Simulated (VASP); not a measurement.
# SiC (F-43m) in VASP: a series of runs

Runs on SiC. Level: PBE. Tasks: relaxation of cell and atoms.

All numbers are computed with VASP 6.6.1; they aren't measurements. Logs are shortened: lines on timing, memory, paths and dates and some standing lists are left out, and cuts for length are marked.

### Step 1. The cell of the first run

It takes space group F-43m (No. 216, cubic). Conventional cell: a = 4.380 Å, b = 4.380 Å, c = 4.380 Å, α = 90.00°, β = 90.00°, γ = 90.00°. Si (site symmetry -43m) has 4 C at 1.90 Å within 2.5 Å. C (site symmetry -43m) has 4 Si at 1.90 Å within 2.5 Å.

### Step 2. Relaxation of cell and atoms, PBE, target pressure 1e-06 GPa, at which the enthalpy is minimised

Contents of INCAR:

```
PREC = Accurate ; ENCUT = 600
EDIFF = 1E-7 ; ISMEAR = 0
SIGMA = 0.02 ; LREAL = F
LASPH = T ; NELM = 120
ALGO = Normal ; ISIF = 3
LWAVE = F ; LCHARG = F
GGA = PE ; IBRION = 2
NSW = 70 ; EDIFFG = -0.004
PSTRESS = 9.999999999999999e-06 ; GGA_COMPAT = F
NELMIN = 4
```

Contents of KPOINTS:

```
Automatic mesh
0
Gamma
  16 16 16
```

Contents of POSCAR:

```
SiC
1.0
    0.0000000000      2.1898594853      2.1898594853
    2.1898594853      0.0000000000      2.1898594853
    2.1898594853      2.1898594853      0.0000000000
Si C
1 1
Direct
    0.0000000000      0.0000000000      0.0000000000
    0.2500000000      0.2500000000      0.2500000000
```

Potentials or basis: VASP PAW PBE potentials, release 64 (Si, C).

The run is started by

```sh
cat potpaw_PBE.64/Si/POTCAR potpaw_PBE.64/C/POTCAR > POTCAR
mpirun -np 1 vasp_std > vasp.out
```

OUTCAR:

```text
PREC = Accurate
   ENCUT = 600
   EDIFF = 1E-7
   ISMEAR = 0
   LREAL = F
   LASPH = T
   NELM = 120
   ISIF = 3
   GGA = PE
   IBRION = 2
   NSW = 70
   EDIFFG = -0.004
   PSTRESS = 9.999999999999999e-06
   NELMIN = 4

 ion  position               nearest neighbor table
   1  0.000  0.000  0.000-   2 1.90   2 1.90   2 1.90   2 1.90
   2  0.250  0.250  0.250-   1 1.90   1 1.90   1 1.90   1 1.90

  LATTYP: Found a face centered cubic cell.
 ALAT       =     4.3797189706

  Lattice vectors:

 A1 = (   0.0000000000,   2.1898594853,   2.1898594853)
 A2 = (   2.1898594853,   0.0000000000,   2.1898594853)
 A3 = (   2.1898594853,   2.1898594853,   0.0000000000)

Analysis of symmetry for initial positions (statically):
=====================================================================
 Subroutine PRICEL returns:
 Original cell was already a primitive cell.

 Routine SETGRP: Setting up the symmetry group for a
 face centered cubic supercell.

 Subroutine GETGRP returns: Found 24 space group operations
 (whereof 24 operations were pure point group operations)
 out of a pool of 48 trial point group operations.

The static configuration has the point symmetry T_d .

Analysis of symmetry for dynamics (positions and initial velocities):
=====================================================================
 Subroutine PRICEL returns:
 Original cell was already a primitive cell.

 Routine SETGRP: Setting up the symmetry group for a
 face centered cubic supercell.

 Subroutine GETGRP returns: Found 24 space group operations
 (whereof 24 operations were pure point group operations)
 out of a pool of 48 trial point group operations.

The dynamic configuration has the point symmetry T_d .

 Subroutine INISYM returns: Found 24 space group operations
 (whereof 24 operations are pure point group operations),
 and found     1 'primitive' translations

----------------------------------------------------------------------------------------

                                     Primitive cell

  volume of cell :      21.0029

  direct lattice vectors                    reciprocal lattice vectors
     0.000000000  2.189859485  2.189859485    -0.228325152  0.228325152  0.228325152
     2.189859485  0.000000000  2.189859485     0.228325152 -0.228325152  0.228325152
     2.189859485  2.189859485  0.000000000     0.228325152  0.228325152 -0.228325152

  length of vectors
     3.096928984  3.096928984  3.096928984     0.395470764  0.395470764  0.395470764

  position of ions in fractional coordinates (direct lattice)
     0.000000000  0.000000000  0.000000000
     0.250000000  0.250000000  0.250000000

  ion indices of the primitive-cell ions
   primitive index   ion index
                 1           1
                 2           2

----------------------------------------------------------------------------------------

 KPOINTS: Automatic mesh

Automatic generation of k-mesh.
 Grid dimensions read from file:
 generate k-points for:   16   16   16

 Generating k-lattice:

  Cartesian coordinates                     Fractional coordinates (reciprocal lattice)
    -0.014270322  0.014270322  0.014270322     0.062500000  0.000000000  0.000000000
     0.014270322 -0.014270322  0.014270322     0.000000000  0.062500000  0.000000000
     0.014270322  0.014270322 -0.014270322     0.000000000  0.000000000  0.062500000

  Length of vectors
     0.024716923  0.024716923  0.024716923

  Shift w.r.t. Gamma in fractional coordinates (k-lattice)
     0.000000000  0.000000000  0.000000000

 Subroutine IBZKPT returns following result:
 ===========================================

 Found    145 irreducible k-points:

 Following reciprocal coordinates:
            Coordinates               Weight
  0.000000  0.000000  0.000000      1.000000
  0.062500  0.000000  0.000000      8.000000
  0.125000  0.000000  0.000000      8.000000
  0.187500  0.000000  0.000000      8.000000
  0.250000  0.000000  0.000000      8.000000
  0.312500  0.000000  0.000000      8.000000
[... 16 lines left out ...]
 -0.125000  0.062500  0.000000     24.000000
 -0.062500  0.062500  0.000000     12.000000
 [... further k-points ...]
   k-points           NKPTS =    145   k-points in BZ     NKDIM =    145   number of bands    NBANDS=      8
   number of dos      NEDOS =    301   number of ions     NIONS =      2
   total plane-waves  NPLWV =  21952
   dimension x,y,z NGX =    28 NGY =   28 NGZ =   28
   dimension x,y,z NGXF=    56 NGYF=   56 NGZF=   56
   ions per type =               1   1
   NGX,Y,Z   is equivalent  to a cutoff of  15.03, 15.03, 15.03 a.u.
   NGXF,Y,Z  is equivalent  to a cutoff of  30.06, 30.06, 30.06 a.u.
 SYSTEM =  unknown system
   PREC   = accura    normal or accurate (medium, high low for compatibility)
   ISTART =      0    job   : 0-new  1-cont  2-samecut
   ICHARG =      2    charge: 1-file 2-atom 10-const
   ISPIN  =      1    spin polarized calculation?
   LNONCOLLINEAR =      F non collinear calculations
   LSORBIT =      F    spin-orbit coupling
   LASPH  =      T    aspherical Exc in radial PAW
   ENCUT  =  600.0 eV  44.10 Ry    6.64 a.u.   6.19  6.19  6.19*2*pi/ulx,y,z
   NELM   =    120;   NELMIN=  4; NELMDL= -5     # of ELM steps
   EDIFF  = 0.1E-06   stopping-criterion for ELM
   LREAL  =      F    real-space projection
   EDIFFG = -.4E-02   stopping-criterion for IOM
   NSW    =     70    number of steps for IOM
   IBRION =      2    ionic relax: 0-MD 1-quasi-New 2-CG
   NFREE  =      1    steps in history (QN), initial steepest desc. (CG)
   ISIF   =      3    stress and relaxation
   ISYM   =      2    0-nonsym 1-usesym 2-fastsym
   POTIM  = 0.5000    time-step for ionic-motion
   TEBEG  =    0.0;   TEEND  =   0.0 temperature during run
   PSTRESS=    0.0 pullay stress
   NELECT =       8.0000    total number of electrons
   NUPDOWN=      -1.0000    fix difference up-down
   EMIN   =  10.00;   EMAX   =-10.00  energy-range for DOS
   EFERMI =   0.00;   METHOD = LEGACY
   ISMEAR =     0;   SIGMA  =   0.02  broadening in eV -4-tet -1-fermi 0-gaus
   EFERMI_NEDOS =   21; number of points for ismear=-14 and -15
   IALGO  =     38    algorithm
   IMIX   =      4    mixing-type and parameters
     AMIX     =   0.40;   BMIX     =  1.00
     AMIX_MAG =   1.60;   BMIX_MAG =  1.00
  volume/ion in A,a.u.               =      10.50        70.87
  Fermi-wavevector in a.u.,A,eV,Ry     =   1.186712  2.242560 19.160878  1.408285
  Thomas-Fermi vector in A             =   2.322879
   LORBIT       =      0    0 simple, 1 ext, 2 COOP (PROOUT), +10 PAW based schemes
   GGA     = PE    functional components
   LHFCALC =     F    Hartree Fock is set to
   AEXX    =    0.0000 exact exchange contribution
   IVDW    =     0    specifies the selected vdW correction
   LEPSILON=     F    determine dielectric tensor
   LRPA    =     F    only Hartree local field effects (RPA)
 conjugate gradient relaxation of ions
 non-spin polarized calculation
 Gauss-broadening in eV      SIGMA  =   0.02
  energy-cutoff  :      600.00
  volume of cell :       21.00
 maximum number of plane-waves:       725
 NGX is ok and might be reduce to    28

--------------------------------------- Ionic step        1  -------------------------------------------

 number of electron       8.0000000 magnetization

 Free energy of the ion-electron system (eV)
  ---------------------------------------------------
  ext. energy  EPLUGINS =         0.00000000
  ---------------------------------------------------
  free energy    TOTEN  =       -15.06233564 eV

  energy without entropy =      -15.06233564  energy(sigma->0) =      -15.06233564

------------------------ aborting loop because EDIFF is reached ----------------------------------------

  FORCE on cell =-STRESS in cart. coord.  units (eV):
  Direction    XX          YY          ZZ          XY          YZ          ZX
  --------------------------------------------------------------------------------------
  -------------------------------------------------------------------------------------
  Total       -0.0241175     -0.0241175     -0.0241175     -0.0000000      0.0000000     -0.0000000
  in kB       -1.8397748     -1.8397748     -1.8397748     -0.0000000      0.0000000     -0.0000000
  external PRESSURE =      -1.8397848 kB  Pullay stress =       0.0000100 kB
[... 61 lines left out ...]
  enthalpy is  TOTEN    =       -15.0623369053 eV   P V=        0.0000001309

--------------------------------------- Ionic step        3  -------------------------------------------

 number of electron       8.0000000 magnetization

 Free energy of the ion-electron system (eV)
  ---------------------------------------------------
  ext. energy  EPLUGINS =         0.00000000
  ---------------------------------------------------
  free energy    TOTEN  =       -15.06234693 eV

  energy without entropy =      -15.06234693  energy(sigma->0) =      -15.06234693

 E-fermi :   8.0265     XC(G=0): -11.2951

 val. band max:        7.9497414756   @ k =   0.0000   0.0000   0.0000
 cond. band min:       9.3202182687   @ k =   0.5000   0.5000   0.0000
 fundamental gap:      1.3704767931
 Fermi energy:         8.0264963469

 k-point     1 :       0.0000    0.0000    0.0000
  band No.  band energies     occupation
      1      -7.3438      2.00000
      2       7.9497      2.00000
      3       7.9497      2.00000
      4       7.9497      2.00000
      5      14.0194      0.00000
      6      15.1614      0.00000
      7      15.1614      0.00000
      8      15.1614      0.00000
[... 243 lines left out ...]
 k-point    24 :      -0.0625    0.0625    0.0000
  band No.  band energies     occupation
      1      -7.1425      2.00000
      2       7.0399      2.00000
      3       7.5468      2.00000
      4       7.9262      2.00000
      5      14.4241      0.00000
      6      15.0986      0.00000
      7      15.2866      0.00000
      8      15.7686      0.00000

 [... further k-points ...]

------------------------ aborting loop because EDIFF is reached ----------------------------------------

  FORCE on cell =-STRESS in cart. coord.  units (eV):
  Direction    XX          YY          ZZ          XY          YZ          ZX
  --------------------------------------------------------------------------------------
  -------------------------------------------------------------------------------------
  Total        0.0013326      0.0013326      0.0013326      0.0000000      0.0000000      0.0000000
  in kB        0.1017523      0.1017523      0.1017523      0.0000000      0.0000000      0.0000000
  external PRESSURE =       0.1017423 kB  Pullay stress =       0.0000100 kB
[... 17 lines left out ...]
  FREE ENERGIE OF THE ION-ELECTRON SYSTEM (eV)
  ---------------------------------------------------
  free  energy   TOTEN  =       -15.0623469304 eV

  energy  without entropy=      -15.0623469304  energy(sigma->0) =      -15.06234693

  enthalpy is  TOTEN    =       -15.0623467994 eV   P V=        0.0000001310

 reached required accuracy - stopping structural energy minimisation
```

It took 57 s on 1 thread of Intel Xeon 8481C, shared host; peak memory 0.17 GiB.

Results:

* Free energy: -15.0623 eV
* Relaxed volume: 10.49 Å³/atom
* Relaxed cell: a = 3.096 Å, b = 3.096 Å, c = 3.096 Å, α = 60.00°, β = 60.00°, γ = 60.00°
* Space group after relaxing (to 0.1 Å): F-43m (No. 216)
* Energy change on relaxing (the run minimises the enthalpy): -0.0 meV/atom
* Ionic steps: 3
* Pressure after relaxing: 0.0 GPa
* Band gap on the k mesh: 1.37 eV (least direct gap 4.53 eV)

Final structure:
```yaml
crystal:
  lattice:
    - [0.00000, 2.18919, 2.18919]
    - [2.18919, 0.00000, 2.18919]
    - [2.18919, 2.18919, 0.00000]
  atoms:
    - { symbol: Si, position: [0.00000, 0.00000, 0.00000] }
    - { symbol: C, position: [0.25000, 0.25000, 0.25000] }
```

Levels at points of the mesh, in eV from the valence-band top:
```tsv
k point	band 1	band 2	band 3	band 4	band 5	band 6	band 7	band 8
(0.00, 0.00, 0.00)	-15.29	0.00	0.00	0.00	6.07	7.21	7.21	7.21
(0.50, 0.00, 0.00)	-11.78	-8.46	-1.05	-1.05	5.31	7.17	7.17	9.98
(0.50, 0.50, 0.00)	-10.34	-7.75	-3.16	-3.16	1.37	4.27	13.87	13.87
```

Caveat: the cell is relaxed towards a set pressure, so the run minimises the enthalpy, not the energy. A k mesh can miss the band edges.

### Step 3. Relaxation of cell and atoms, PBE, target pressure 187.5 GPa, at which the enthalpy is minimised

This run uses another cell than the first one, of 6.98 Å³/atom.

Contents of INCAR:

```
PREC     = Accurate       # precision mode
ENCUT    = 600            # plane-wave cutoff, eV
EDIFF    = 1E-7           # SCF threshold, eV
ISMEAR   = 0              # smearing method
SIGMA    = 0.02           # smearing width, eV
LREAL    = F              # projectors in reciprocal space
LASPH    = T              # aspherical terms in the spheres
NELM     = 120            # most SCF steps
ALGO     = Normal         # electronic algorithm
ISIF     = 3              # what is computed and relaxed
LWAVE    = F              # write WAVECAR
LCHARG   = F              # write CHGCAR
GGA      = PE             # functional
IBRION   = 2              # ionic algorithm
NSW      = 70             # ionic steps
EDIFFG   = -0.004         # ionic threshold
PSTRESS  = 1875.0       
GGA_COMPAT= F            
NELMIN   = 4
```

Contents of KPOINTS:

```
regular mesh
0
Gamma
  16 16 16
```

Contents of POSCAR:

```
SiC
1.0
    0.0000000000      1.9109955579      1.9109955579
    1.9109955579      0.0000000000      1.9109955579
    1.9109955579      1.9109955579      0.0000000000
Si C
1 1
Direct
    0.0000000000      0.0000000000      0.0000000000
    0.2500000000      0.2500000000      0.2500000000
```

Potentials or basis: VASP PAW PBE potentials, release 64 (Si, C).

The run is started by

```sh
cat potpaw_PBE.64/Si/POTCAR potpaw_PBE.64/C/POTCAR > POTCAR
mpirun -np 1 vasp_std > vasp.out
```

Run time: 28 s. Hardware: 1 thread of Intel Xeon 8481C, shared host; peak memory 0.15 GiB.

The run converged. Its results:

```
Free energy                                                : -12.0714 eV
Relaxed volume                                             : 6.97 Å³/atom
Relaxed cell                                               : a = 2.702 Å, b = 2.702 Å, c = 2.702 Å, α = 60.00°, β = 60.00°, γ = 60.00°
Space group after relaxing (to 0.1 Å)                      : F-43m (No. 216)
Energy change on relaxing (the run minimises the enthalpy) : +6.4 meV/atom
Ionic steps                                                : 3
Pressure after relaxing                                    : 187.5 GPa
Band gap on the k mesh                                     : 0.88 eV (least direct gap 4.79 eV)
```

The path:
```
step  energy change (eV)  largest force (eV/Å)  pressure (GPa)  volume (Å³)
   1              0.0000                0.0000          186.89        13.96
   2              0.0625                0.0000          189.95        13.90
   3              0.0128                0.0000          187.52        13.95
```

Final structure:
```cif
data_structure
_symmetry_space_group_name_H-M 'P 1'
_symmetry_Int_Tables_number 1
_cell_length_a 2.7018
_cell_length_b 2.7018
_cell_length_c 2.7018
_cell_angle_alpha 60.000
_cell_angle_beta 60.000
_cell_angle_gamma 60.000
_cell_volume 13.95
loop_
_atom_site_label
_atom_site_type_symbol
_atom_site_fract_x
_atom_site_fract_y
_atom_site_fract_z
_atom_site_occupancy
Si1 Si 0.00000 0.00000 0.00000 1
C1 C 0.25000 0.25000 0.25000 1
```

Levels at points of the mesh, in eV from the valence-band top:
```
           k point  band 2  band 3  band 4  band 5  band 6  band 7
(0.00, 0.00, 0.00)   -0.01   -0.01   -0.01   10.68   10.68   10.68
(0.50, 0.00, 0.00)  -11.01   -1.08   -1.08    9.02    9.02    9.39
(0.50, 0.50, 0.00)   -9.33   -3.91   -3.91    0.88    6.01   19.07
```

Caveat: the cell is relaxed towards a set pressure, so the run minimises the enthalpy, not the energy.

### Step 4. Relaxation of cell and atoms, PBE, target pressure 75 GPa, at which the enthalpy is minimised

This run uses another cell than the first one, of 7.62 Å³/atom.

Contents of INCAR:

```
SYSTEM = SiC
  PREC = Accurate
  ENCUT = 600
  EDIFF = 1E-7
  ISMEAR = 0
  SIGMA = 0.02
  LREAL = .FALSE.
  LASPH = .TRUE.
  NELM = 120
  ALGO = Normal
  ISIF = 3
  LWAVE = .FALSE.
  LCHARG = .FALSE.
  GGA = PE
  IBRION = 2
  NSW = 70
  EDIFFG = -0.004
  PSTRESS = 750.0
  GGA_COMPAT = .FALSE.
  NELMIN = 4
```

Contents of KPOINTS:

```
regular mesh
0
G
  16 16 16
  0 0 0
```

Contents of POSCAR:

```
SiC
1.0
    0.0000000000      1.9681900364      1.9681900364
    1.9681900364      0.0000000000      1.9681900364
    1.9681900364      1.9681900364      0.0000000000
Si C
1 1
Direct
    0.0000000000      0.0000000000      0.0000000000
    0.2500000000      0.2500000000      0.2500000000
```

The run is started by

```sh
cat potpaw_PBE.64/Si/POTCAR potpaw_PBE.64/C/POTCAR > POTCAR
mpirun -np 1 vasp_std > vasp.out
```

It took 79 s on 1 thread of Intel Xeon 8481C, shared host; peak memory 0.15 GiB.

The run converged. Its results:

```yaml
Free_energy: -14.2219 eV
Relaxed_volume: 8.35 Å³/atom
Relaxed_cell: a = 2.870 Å, b = 2.870 Å, c = 2.870 Å, α = 60.00°, β = 60.00°, γ = 60.00°
Space_group_after_relaxing_to_0.1_Å: F-43m (No. 216)
Energy_change_on_relaxing_the_run_minimises_the_enthalpy: -447.5 meV/atom
Ionic_steps: 16
Pressure_after_relaxing: 75.0 GPa
Band_gap_on_the_k_mesh: 1.13 eV (least direct gap 4.72 eV)
```

The path:
| step | energy change (eV) | largest force (eV/Å) | pressure (GPa) | volume (Å³) |
| --- | --- | --- | --- | --- |
| 1 | 0.0000 | 0.0000 | 124.47 | 15.25 |
| 2 | -1.7317 | 0.0000 | -0.60 | 21.06 |
| 3 | -0.9577 | 0.0000 | 71.26 | 16.85 |
| 4 | -0.8999 | 0.0000 | 74.75 | 16.72 |
| 5 | -0.8856 | 0.0000 | 75.60 | 16.69 |
| 6 | -0.8861 | 0.0000 | 75.58 | 16.69 |
| 7 | -0.8873 | 0.0000 | 75.51 | 16.69 |
| 8 | -0.8873 | 0.0000 | 75.51 | 16.69 |
| 9 | -0.8873 | 0.0000 | 75.51 | 16.69 |
| 10 | -0.8874 | 0.0000 | 75.50 | 16.69 |
| 11 | -0.8875 | 0.0000 | 75.49 | 16.69 |
| 12 | -0.8877 | 0.0000 | 75.48 | 16.69 |
| 13 | -0.8882 | 0.0000 | 75.45 | 16.69 |
| 14 | -0.8892 | 0.0000 | 75.39 | 16.70 |
| 15 | -0.8911 | 0.0000 | 75.28 | 16.70 |
| 16 | -0.8950 | 0.0000 | 75.04 | 16.71 |

Final structure:
```
Si C
1.0
     0.00000    2.02910    2.02910
     2.02910    0.00000    2.02910
     2.02910    2.02910    0.00000
Si C
1 1
Cartesian
  0.0000 0.0000 0.0000
  1.0145 1.0145 1.0145
```

Levels at points of the mesh, in eV from the valence-band top:
```
           k point  band 1  band 2  band 3  band 4  band 5  band 6  band 7  band 8
(0.00, 0.00, 0.00)  -17.18    0.00    0.00    0.00    8.80    8.97    8.97    8.97
(0.50, 0.00, 0.00)  -12.74   -9.80   -1.08   -1.08    7.49    8.15    8.15   11.27
(0.50, 0.50, 0.00)  -11.07   -8.55   -3.59   -3.59    1.13    5.15   16.66   16.66
```

Caveat: the cell is relaxed towards a set pressure, so the run minimises the enthalpy, not the energy. Zero-point motion and thermal expansion aren't in these numbers.

### Step 5. Overview

```tsv
cell	gap on the mesh (eV)	pressure (GPa)
relaxed to 1e-06 GPa from a = 3.097 Å, angles 60.0°, 2 atoms	1.37	0.0
relaxed to 187.5 GPa from a = 2.703 Å, angles 60.0°, 2 atoms	0.88	187.5
relaxed to 75 GPa from a = 2.783 Å, angles 60.0°, 2 atoms	1.13	75.0
```

Alike in all rows: task relaxation of cell and atoms; level PBE; potentials or basis VASP PAW PBE potentials, release 64 (Si, C); no spin polarisation; k mesh 16 × 16 × 16; cutoff (eV) 600; smearing gaussian 0.02 eV.

Caveats: the cell is relaxed towards a set pressure, so the run minimises the enthalpy, not the energy.

Absolute energies hang on the potentials; compare differences alone.
